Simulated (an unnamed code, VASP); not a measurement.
One calculation of Rh, two programs

File INCAR:

```
PREC = Accurate
ENCUT = 520
EDIFF = 1E-6
ISMEAR = 0
SIGMA = 0.15
LREAL = F
LASPH = T
NELM = 80
ALGO = Fast
ISIF = 2
LWAVE = F
LCHARG = F
GGA = PS
NBANDS = 14
```

The input KPOINTS:

```
Automatic mesh
0
Gamma
  22 22 22
```

POSCAR

```
Rh
1.0
    0.0000000000      1.9015500000      1.9966275000
    1.9015500000      0.0000000000      1.9966275000
    1.9015500000      1.9015500000      0.0000000000
Rh
1
Direct
    0.0000000000      0.0000000000      0.0000000000
```

Input for the unnamed code:

```yaml
crystal:
  lattice:
    - [0.0, 1.90155, 1.9966275]
    - [1.90155, 0.0, 1.9966275]
    - [1.90155, 1.90155, 0.0]
  atoms:
    - { symbol: Rh, position: [0.0, 0.0, 0.0] }
basis:
  ecutwfc: 420
kpoints:
  mp_grid: { grid: [22, 22, 22] }
hamiltonian:
  xc: pbesol
scf:
  occupations: { method: gaussian, width: 0.15 }
output:
  forces: true
  stress: true
  eigenvalues: true
```

Change from the starting cell: strain +0.000 along x and y, +0.050 along z, atoms carried along.

Alike in both runs: task single point; functional PBEsol; k mesh 22 × 22 × 22; occupations gaussian, width 0.15 eV; no spin polarisation.

|  | VASP | unnamed code |
| --- | --- | --- |
| version | VASP 6.6.1 | unnamed code |
| potentials or method | VASP PAW PBE potentials, release 64 (Rh_pv) | scalar-relativistic, plane waves, PAW |
| plane-wave cutoff (eV) | 520 | 420 |
| valence electrons in the cell | 15 | 17 |

|  | VASP | unnamed code | unnamed code less VASP |
| --- | --- | --- | --- |
| gap on the k mesh at the Fermi level (eV) | none | none | - |
| pressure (GPa) | -16.3 | -16.2 | +0.07 |
| traceless stress, the component that is largest in VASP (GPa) | -7.10 | -7.13 | -0.023 |

VASP's potentials were made for PBE, not for PBEsol. A gap of «none» marks a metal or a gap that the smearing closes. VASP's potentials hold 15 valence electrons a cell and the unnamed code's 17, so a difference there can come from the potentials and not from the codes.

Cost of the runs:

- unnamed code: 5.5 s of wall time on 1 thread of an Intel Xeon Platinum 8488C (Sapphire Rapids), started by `dft run input.yaml --threads 1 --pin off --max-ram 2560MiB --backend cpu --events-out ev --progress --plain --runs-dir out`.

Each time is that of a single run on a shared host, so it is rough. A run may also have computed things that aren't shown. The unnamed code was a development build. These times show the scale of the cost.
